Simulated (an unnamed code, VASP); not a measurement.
Two plane-wave programs on LiRh

```
Li Rh
1.0
     2.60246    0.00000    0.00000
    -1.30123    2.25380    0.00000
     0.00000    0.00000    4.25788
Li Rh
1 1
Direct
  0.00000 0.00000 0.50000
  0.66667 0.33333 0.00000
```

Alike in both runs: functional LDA; k mesh 18 × 18 × 10; occupations fermi-dirac, width 0.05 eV; collinear spin.

The unnamed code relaxed the structure, and its values are those at the end. VASP's run is a single point on that final structure, the one shown.

|  | VASP | unnamed code |
| --- | --- | --- |
| version | VASP 6.6.1 | unnamed code |
| potentials or method | VASP PAW LDA potentials, release 64 (Li_sv, Rh_sv_GW) | PAW with the unnamed code's default frozen-core files, scalar-relativistic |
| plane-wave cutoff (eV) | 880 | 420 |
| valence electrons in the cell | 20 | 20 |

```tsv
	VASP	unnamed code	unnamed code less VASP
pressure (GPa)	0.2	0.0	-0.24
net moment per atom (μB)	0.00	0.00	0.000
```

LDA's correlation is that of Perdew and Zunger in VASP and of Perdew and Wang (1992) in the unnamed code. The unnamed code's warnings: seeded moment not kept.

Cost of the runs:

- unnamed code: 97 s of wall time on 1 thread of an Arm Neoverse V1, started by `dft run input.yaml --threads 1 --pin off --max-ram 2048MiB --backend cpu --events-out ev --progress --plain --runs-dir out`.

Each run was timed once on a shared host, so it is rough. The unnamed code's time covers its whole relaxation, of 5 steps. The unnamed code was a development build.
